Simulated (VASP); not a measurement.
# Cs2SrSb2 (I4/mmm) in VASP: a series of runs

Aim: see how the results for Cs2SrSb2 move with the level of theory and the settings. Levels: PBE, PBE+D4. Tasks: single point.

All numbers are computed with VASP 6.6.1; they aren't measurements. Logs are shortened: lines on timing, memory, paths and dates and some standing lists are left out, and cuts for length are marked.

## 1. The cell of the first run

The structure is tetragonal, space group I4/mmm (No. 139). Conventional cell: a = 5.185 Å, b = 5.185 Å, c = 12.526 Å, α = 90.00°, β = 90.00°, γ = 90.00°. Within 4.1 Å of Cs (site symmetry -4m2) lie 4 Sb at 3.03 Å and 4 Cs at 3.67 Å and 4 Sr at 4.07 Å. Sr (site symmetry 4/mmm) has 10 Sb at 3.99 to 4.70 Å and 8 Cs at 4.07 Å and 4 Sr at 5.18 Å within 5.2 Å. Within 4.0 Å of Sb (site symmetry 4mm) lie 4 Cs at 3.03 Å and 1 Sb at 3.13 Å and 4 Sr at 3.99 Å.

## 2. Single point, PBE

Contents of INCAR:

```
SYSTEM = Cs2SrSb2
PREC = Accurate ; ENCUT = 500
EDIFF = 1E-6 ; ISMEAR = -1
SIGMA = 0.1 ; LREAL = .FALSE.
LASPH = .TRUE. ; NELM = 120
ALGO = Normal ; ISIF = 2
LWAVE = .FALSE. ; LCHARG = .TRUE.
GGA = PE ; LELF = .TRUE.
LVHAR = .TRUE. ; NBANDS = 27
GGA_COMPAT = .FALSE.
```

Contents of KPOINTS:

```
regular mesh
0
G
  4 4 4
  0 0 0
```

Contents of POSCAR:

```
Cs2SrSb2
1.0
    0.0000000000      5.1845080000      0.0000000000
    5.1845080000      0.0000000000      0.0000000000
    2.5922540000      2.5922540000     -6.2630500000
Cs Sr Sb
2 1 2
Direct
    0.7500000000      0.2500000000      0.5000000000
    0.2500000000      0.7500000000      0.5000000000
    0.0000000000      0.0000000000      0.0000000000
    0.3750000000      0.3750000000      0.2500000000
    0.6250000000      0.6250000000      0.7500000000
```

Potentials or basis: VASP PAW PBE potentials, release 64 (Cs_sv, Sr_sv, Sb).

On the command line:

```
> cat potpaw_PBE.64/Cs_sv/POTCAR potpaw_PBE.64/Sr_sv/POTCAR potpaw_PBE.64/Sb/POTCAR > POTCAR
> mpirun -np 1 vasp_std > vasp.out
```

OUTCAR:

```text
SYSTEM = Cs2SrSb2
   PREC = Accurate
   ENCUT = 500
   EDIFF = 1E-6
   ISMEAR = -1
   LREAL = .FALSE.
   LASPH = .TRUE.
   NELM = 120
   ISIF = 2
   GGA = PE

 ion  position               nearest neighbor table
   1  0.750  0.250  0.500-   4 3.03   4 3.03   5 3.03   5 3.03   3 4.07   3 4.07   3 4.07   3 4.07

   2  0.250  0.750  0.500-   4 3.03   4 3.03   5 3.03   5 3.03   3 4.07   3 4.07   3 4.07   3 4.07

   3  0.000  0.000  0.000-   5 3.99   5 3.99   5 3.99   4 3.99   5 3.99   4 3.99   4 3.99   4 3.99
                             1 4.07   2 4.07   2 4.07   1 4.07   2 4.07   1 4.07   2 4.07   1 4.07
   4  0.375  0.375  0.250-   1 3.03   2 3.03   2 3.03   1 3.03   5 3.13   3 3.99   3 3.99   3 3.99
                             3 3.99
   5  0.625  0.625  0.750-   2 3.03   1 3.03   1 3.03   2 3.03   4 3.13   3 3.99   3 3.99   3 3.99
                             3 3.99

  LATTYP: Found a body centered tetragonal cell.
 ALAT       =     5.1845080000
 C/A-ratio  =     2.4160633950

  Lattice vectors:

 A1 = (  -2.5922540000,   2.5922540000,   6.2630500000)
 A2 = (   2.5922540000,  -2.5922540000,   6.2630500000)
 A3 = (   2.5922540000,   2.5922540000,  -6.2630500000)

Analysis of symmetry for initial positions (statically):
=====================================================================
 Subroutine PRICEL returns:
 Original cell was already a primitive cell.

 Routine SETGRP: Setting up the symmetry group for a
 body centered tetragonal supercell.

 Subroutine GETGRP returns: Found 16 space group operations
 (whereof 16 operations were pure point group operations)
 out of a pool of 16 trial point group operations.

The static configuration has the point symmetry D_4h.

Analysis of symmetry for dynamics (positions and initial velocities):
=====================================================================
 Subroutine PRICEL returns:
 Original cell was already a primitive cell.

 Routine SETGRP: Setting up the symmetry group for a
 body centered tetragonal supercell.

 Subroutine GETGRP returns: Found 16 space group operations
 (whereof 16 operations were pure point group operations)
 out of a pool of 16 trial point group operations.

The dynamic configuration has the point symmetry D_4h.

 Subroutine INISYM returns: Found 16 space group operations
 (whereof 16 operations are pure point group operations),
 and found     1 'primitive' translations

----------------------------------------------------------------------------------------

                                     Primitive cell

  volume of cell :     168.3453

[... 85 lines left out ...]
   NSW    =      0    number of steps for IOM
   IBRION =     -1    ionic relax: 0-MD 1-quasi-New 2-CG
   NFREE  =      0    steps in history (QN), initial steepest desc. (CG)
   ISIF   =      2    stress and relaxation
   ISYM   =      2    0-nonsym 1-usesym 2-fastsym
   POTIM  = 0.5000    time-step for ionic-motion
   TEBEG  =    0.0;   TEEND  =   0.0 temperature during run
   PSTRESS=    0.0 pullay stress
   NELECT =      38.0000    total number of electrons
   NUPDOWN=      -1.0000    fix difference up-down
   EMIN   =  10.00;   EMAX   =-10.00  energy-range for DOS
   EFERMI =   0.00;   METHOD = LEGACY
   ISMEAR =    -1;   SIGMA  =   0.10  broadening in eV -4-tet -1-fermi 0-gaus
   EFERMI_NEDOS =   21; number of points for ismear=-14 and -15
   IALGO  =     38    algorithm
   IMIX   =      4    mixing-type and parameters
     AMIX     =   0.40;   BMIX     =  1.00
     AMIX_MAG =   1.60;   BMIX_MAG =  1.00
  volume/ion in A,a.u.               =      33.67       227.21
  Fermi-wavevector in a.u.,A,eV,Ry     =   0.996787  1.883654 13.518536  0.993584
  Thomas-Fermi vector in A             =   2.128899
   LORBIT       =      0    0 simple, 1 ext, 2 COOP (PROOUT), +10 PAW based schemes
   GGA     = PE    functional components
   LHFCALC =     F    Hartree Fock is set to
   AEXX    =    0.0000 exact exchange contribution
   IVDW    =     0    specifies the selected vdW correction
   LEPSILON=     F    determine dielectric tensor
   LRPA    =     F    only Hartree local field effects (RPA)
 non-spin polarized calculation
  energy-cutoff  :      500.00
  volume of cell :      168.35
 maximum number of plane-waves:      4287
 NGX is ok and might be reduce to    40

 number of electron      38.0000000 magnetization

 Free energy of the ion-electron system (eV)
  ---------------------------------------------------
  ext. energy  EPLUGINS =         0.00000000
  ---------------------------------------------------
  free energy    TOTEN  =        -7.96897606 eV

  energy without entropy =       -7.88872660  energy(sigma->0) =       -7.92885133

 E-fermi :   5.0917     XC(G=0):  -9.1989

 val. band max:        5.0896594257   @ k =   0.0000   0.0000   0.2500
 cond. band min:       5.1388873181   @ k =   0.0000   0.0000   0.0000
 fundamental gap:      0.0492278924
 Fermi energy:         5.0917172368

 k-point     1 :       0.0000    0.0000    0.0000
  band No.  band energies     occupation
      1     -31.9453      2.00000
      2     -17.6437      2.00000
      3     -17.0532      2.00000
      4     -13.9934      2.00000
      5     -13.8617      2.00000
      6     -13.8617      2.00000
[... 379 lines left out ...]
     26       7.6595      0.00000
     27       8.5974      0.00000

------------------------ aborting loop because EDIFF is reached ----------------------------------------

  FORCE on cell =-STRESS in cart. coord.  units (eV):
  Direction    XX          YY          ZZ          XY          YZ          ZX
  --------------------------------------------------------------------------------------
  -------------------------------------------------------------------------------------
  Total       15.6794046     15.6794046     14.4805187      0.0000000      0.0000000      0.0000000
  in kB      149.2241702    149.2241702    137.8141223      0.0000000      0.0000000      0.0000000
  external PRESSURE =     145.4208209 kB  Pullay stress =       0.0000000 kB

 VOLUME and BASIS-vectors are now :
 -----------------------------------------------------------------------------
  energy-cutoff  :      500.00
  volume of cell :      168.35
      direct lattice vectors                 reciprocal lattice vectors
     0.000000000  5.184508000  0.000000000     0.000000000  0.192882333  0.079833308
     5.184508000  0.000000000  0.000000000     0.192882333  0.000000000  0.079833308
     2.592254000  2.592254000 -6.263050000     0.000000000  0.000000000 -0.159666616

 POSITION                                       TOTAL-FORCE (eV/Angst)
 -----------------------------------------------------------------------------------
      2.59225      5.18451     -3.13152        -0.000000      0.000000      0.000000
      5.18451      2.59225     -3.13152         0.000000      0.000000      0.000000
      0.00000      0.00000      0.00000         0.000000     -0.000000      0.000000
      2.59225      2.59225     -1.56576         0.000000      0.000000      4.477632
      5.18451      5.18451     -4.69729        -0.000000     -0.000000     -4.477632
 -----------------------------------------------------------------------------------
    total drift:                               -0.000000      0.000000     -0.000000

  FREE ENERGIE OF THE ION-ELECTRON SYSTEM (eV)
  ---------------------------------------------------
  free  energy   TOTEN  =        -7.9689760609 eV

  energy  without entropy=       -7.8887266015  energy(sigma->0) =       -7.92885133
```

Run time: 2 min. Hardware: 1 thread of Intel Xeon (Emerald Rapids), shared host; peak memory 0.31 GiB.

What came out:

```
Free energy            : -7.9690 eV
Pressure               : 14.5 GPa
Largest force          : 4.478 eV/Å
Band gap on the k mesh : zero (bands 19 and 20 overlap by 0.66 eV)
```

Forces on the atoms (eV/Å):
```
Cs   0.000  0.000  0.000
Cs   0.000  0.000  0.000
Sr   0.000  0.000  0.000
Sb   0.000  0.000  4.478
Sb   0.000  0.000 -4.478
```

Caveat: the cell stands under pressure; spin-orbit coupling is left out, which moves the levels of the heavy elements; forces of over 1 eV/Å act on the atoms, so gaps and moduli don't describe the material at rest.

## 3. Single point, PBE

Contents of INCAR:

```
ALGO = Normal
EDIFF = 1E-6
ENCUT = 500
GGA = PE
GGA_COMPAT = F
ISIF = 2
ISMEAR = -1
LASPH = T
LCHARG = F
LREAL = F
LWAVE = F
NBANDS = 27
NELM = 120
PREC = Accurate
SIGMA = 0.1
```

Contents of KPOINTS:

```
k-points
0
Gamma
  4 4 4
```

POSCAR is that of step 2.

Potentials or basis: VASP PAW PBE potentials, release 64 (Cs_sv, Sr_sv, Sb).

On the command line:

```
> cat potpaw_PBE.64/Cs_sv/POTCAR potpaw_PBE.64/Sr_sv/POTCAR potpaw_PBE.64/Sb/POTCAR > POTCAR
> mpirun -np 1 vasp_std > vasp.out
```

OUTCAR:

```text
EDIFF = 1E-6
   ENCUT = 500
   GGA = PE
   ISIF = 2
   ISMEAR = -1
   LASPH = T
   LREAL = F
   NELM = 120
   PREC = Accurate

 ion  position               nearest neighbor table
   1  0.750  0.250  0.500-   4 3.03   4 3.03   5 3.03   5 3.03   3 4.07   3 4.07   3 4.07   3 4.07

   2  0.250  0.750  0.500-   4 3.03   4 3.03   5 3.03   5 3.03   3 4.07   3 4.07   3 4.07   3 4.07

   3  0.000  0.000  0.000-   5 3.99   5 3.99   5 3.99   4 3.99   5 3.99   4 3.99   4 3.99   4 3.99
                             1 4.07   2 4.07   2 4.07   1 4.07   2 4.07   1 4.07   2 4.07   1 4.07
   4  0.375  0.375  0.250-   1 3.03   2 3.03   2 3.03   1 3.03   5 3.13   3 3.99   3 3.99   3 3.99
                             3 3.99
   5  0.625  0.625  0.750-   2 3.03   1 3.03   1 3.03   2 3.03   4 3.13   3 3.99   3 3.99   3 3.99
                             3 3.99

  LATTYP: Found a body centered tetragonal cell.
 ALAT       =     5.1845080000
 C/A-ratio  =     2.4160633950

  Lattice vectors:

 A1 = (  -2.5922540000,   2.5922540000,   6.2630500000)
 A2 = (   2.5922540000,  -2.5922540000,   6.2630500000)
 A3 = (   2.5922540000,   2.5922540000,  -6.2630500000)

Analysis of symmetry for initial positions (statically):
=====================================================================
 Subroutine PRICEL returns:
 Original cell was already a primitive cell.

 Routine SETGRP: Setting up the symmetry group for a
 body centered tetragonal supercell.

 Subroutine GETGRP returns: Found 16 space group operations
 (whereof 16 operations were pure point group operations)
 out of a pool of 16 trial point group operations.

The static configuration has the point symmetry D_4h.

Analysis of symmetry for dynamics (positions and initial velocities):
=====================================================================
 Subroutine PRICEL returns:
 Original cell was already a primitive cell.

 Routine SETGRP: Setting up the symmetry group for a
 body centered tetragonal supercell.
[... 118 lines left out ...]
     AMIX     =   0.40;   BMIX     =  1.00
     AMIX_MAG =   1.60;   BMIX_MAG =  1.00
  volume/ion in A,a.u.               =      33.67       227.21
  Fermi-wavevector in a.u.,A,eV,Ry     =   0.996787  1.883654 13.518536  0.993584
  Thomas-Fermi vector in A             =   2.128899
   LORBIT       =      0    0 simple, 1 ext, 2 COOP (PROOUT), +10 PAW based schemes
   GGA     = PE    functional components
   LHFCALC =     F    Hartree Fock is set to
   AEXX    =    0.0000 exact exchange contribution
   IVDW    =     0    specifies the selected vdW correction
   LEPSILON=     F    determine dielectric tensor
   LRPA    =     F    only Hartree local field effects (RPA)
 non-spin polarized calculation
  energy-cutoff  :      500.00
  volume of cell :      168.35
 maximum number of plane-waves:      4287
 NGX is ok and might be reduce to    40

 number of electron      38.0000000 magnetization

 Free energy of the ion-electron system (eV)
  ---------------------------------------------------
  ext. energy  EPLUGINS =         0.00000000
  ---------------------------------------------------
  free energy    TOTEN  =        -7.96897606 eV

  energy without entropy =       -7.88872660  energy(sigma->0) =       -7.92885133

 E-fermi :   5.0917     XC(G=0):  -9.1989

 val. band max:        5.0896594257   @ k =   0.0000   0.0000   0.2500
 cond. band min:       5.1388873181   @ k =   0.0000   0.0000   0.0000
 fundamental gap:      0.0492278924
 Fermi energy:         5.0917172368

 k-point     1 :       0.0000    0.0000    0.0000
  band No.  band energies     occupation
      1     -31.9453      2.00000
      2     -17.6437      2.00000
      3     -17.0532      2.00000
      4     -13.9934      2.00000
      5     -13.8617      2.00000
      6     -13.8617      2.00000
[... 379 lines left out ...]
     26       7.6595      0.00000
     27       8.5974      0.00000

------------------------ aborting loop because EDIFF is reached ----------------------------------------

  FORCE on cell =-STRESS in cart. coord.  units (eV):
  Direction    XX          YY          ZZ          XY          YZ          ZX
  --------------------------------------------------------------------------------------
  -------------------------------------------------------------------------------------
  Total       15.6794046     15.6794046     14.4805187      0.0000000      0.0000000      0.0000000
  in kB      149.2241702    149.2241702    137.8141223      0.0000000      0.0000000      0.0000000
  external PRESSURE =     145.4208209 kB  Pullay stress =       0.0000000 kB

 VOLUME and BASIS-vectors are now :
 -----------------------------------------------------------------------------
  energy-cutoff  :      500.00
  volume of cell :      168.35
      direct lattice vectors                 reciprocal lattice vectors
     0.000000000  5.184508000  0.000000000     0.000000000  0.192882333  0.079833308
     5.184508000  0.000000000  0.000000000     0.192882333  0.000000000  0.079833308
     2.592254000  2.592254000 -6.263050000     0.000000000  0.000000000 -0.159666616

 POSITION                                       TOTAL-FORCE (eV/Angst)
 -----------------------------------------------------------------------------------
      2.59225      5.18451     -3.13152        -0.000000      0.000000      0.000000
      5.18451      2.59225     -3.13152         0.000000      0.000000      0.000000
      0.00000      0.00000      0.00000         0.000000     -0.000000      0.000000
      2.59225      2.59225     -1.56576         0.000000      0.000000      4.477632
      5.18451      5.18451     -4.69729        -0.000000     -0.000000     -4.477632
 -----------------------------------------------------------------------------------
    total drift:                               -0.000000      0.000000     -0.000000

  FREE ENERGIE OF THE ION-ELECTRON SYSTEM (eV)
  ---------------------------------------------------
  free  energy   TOTEN  =        -7.9689760609 eV

  energy  without entropy=       -7.8887266015  energy(sigma->0) =       -7.92885133
```

OSZICAR:

```text
N       E                     dE             d eps       ncg     rms          rms(c)
DAV:   1     0.250786908966E+03    0.25079E+03   -0.15284E+04   702   0.117E+03
DAV:   2     0.133609868880E+02   -0.23743E+03   -0.23184E+03   931   0.220E+02
DAV:   3    -0.833639832790E+01   -0.21697E+02   -0.21519E+02   936   0.683E+01
DAV:   4    -0.896245868413E+01   -0.62606E+00   -0.62445E+00  1054   0.113E+01
DAV:   5    -0.897209970328E+01   -0.96410E-02   -0.96386E-02   963   0.117E+00    0.785E+00
DAV:   6    -0.808366895925E+01    0.88843E+00   -0.13745E+00   901   0.412E+00    0.553E+00
DAV:   7    -0.797312278269E+01    0.11055E+00   -0.11957E+00   936   0.366E+00    0.272E+00
DAV:   8    -0.799329514848E+01   -0.20172E-01   -0.45261E-01   841   0.214E+00    0.808E-01
DAV:   9    -0.796832294419E+01    0.24972E-01   -0.11589E-01   876   0.116E+00    0.252E-01
DAV:  10    -0.796949436070E+01   -0.11714E-02   -0.11067E-02   910   0.316E-01    0.331E-01
DAV:  11    -0.796924401512E+01    0.25035E-03   -0.51292E-04   882   0.104E-01    0.157E-01
DAV:  12    -0.796897289645E+01    0.27112E-03   -0.16753E-03   901   0.129E-01    0.200E-02
DAV:  13    -0.796898529277E+01   -0.12396E-04   -0.18608E-04   877   0.519E-02    0.383E-02
DAV:  14    -0.796898073349E+01    0.45593E-05   -0.73500E-06   968   0.118E-02    0.237E-02
DAV:  15    -0.796897658400E+01    0.41495E-05   -0.12158E-05   800   0.109E-02    0.780E-03
DAV:  16    -0.796897606089E+01    0.52311E-06   -0.17464E-06   695   0.526E-03
   1 F= -.79689761E+01 E0= -.79288513E+01  d E =-.802495E-01
```

It took 64 s on 1 thread of Intel Xeon 8481C, shared host; peak memory 0.31 GiB.

What came out:

```yaml
Free_energy: -7.9690 eV
Pressure: 14.5 GPa
Largest_force: 4.478 eV/Å
Band_gap_on_the_k_mesh: zero (bands 19 and 20 overlap by 0.66 eV)
```

Forces in eV/Å, atoms in the order of the input:
```
Cs   0.000  0.000  0.000
Cs   0.000  0.000  0.000
Sr   0.000  0.000  0.000
Sb   0.000  0.000  4.478
Sb   0.000  0.000 -4.478
```

Caveat: the cell stands under pressure; spin-orbit coupling is left out, which moves the levels of the heavy elements; forces of over 1 eV/Å act on the atoms, so gaps and moduli don't describe the material at rest.

(Part 1 of 2 ends here.)

The gap in the log of VASP goes by the Fermi energy; the results here count the filled bands.